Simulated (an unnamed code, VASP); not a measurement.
**MgO: VASP beside the unnamed code**

```
Mg O
1.0
     0.00000    2.02342    1.96362
     2.02342    0.00000    1.96362
     2.02342    2.02342    0.00000
Mg O
1 1
Cartesian
  0.0000 0.0000 0.0000
  2.0234 2.0234 1.9636
```

Alike in both runs: task relaxation of cell and atoms; functional PBE; k mesh 6 × 6 × 6; no spin polarisation.

|  | VASP | unnamed code |
| --- | --- | --- |
| version | VASP 6.6.1 | unnamed-code development build |
| potentials or method | VASP PAW PBE potentials, release 64 (Mg, O) | PAW hard, scalar-relativistic |
| plane-wave cutoff (eV) | 600 | 930 |
| occupations | gaussian, width 0.01 eV | fixed |

The unnamed code gave:

```
relaxed volume (Å³/atom)                                     : 9.62
relaxed cell length with the largest relative difference (Å) : 3.008
```

**Question.** Which values does VASP return?

**Answer.** Relaxed volume (Å³/atom): 9.57; relaxed cell length with the largest relative difference (Å): 3.002.

The unnamed code's warnings: cutoff auto derived.

The k mesh is coarse, so the values compare programs but aren't converged. Noted on VASP's run: the volume moved by over 15 %.
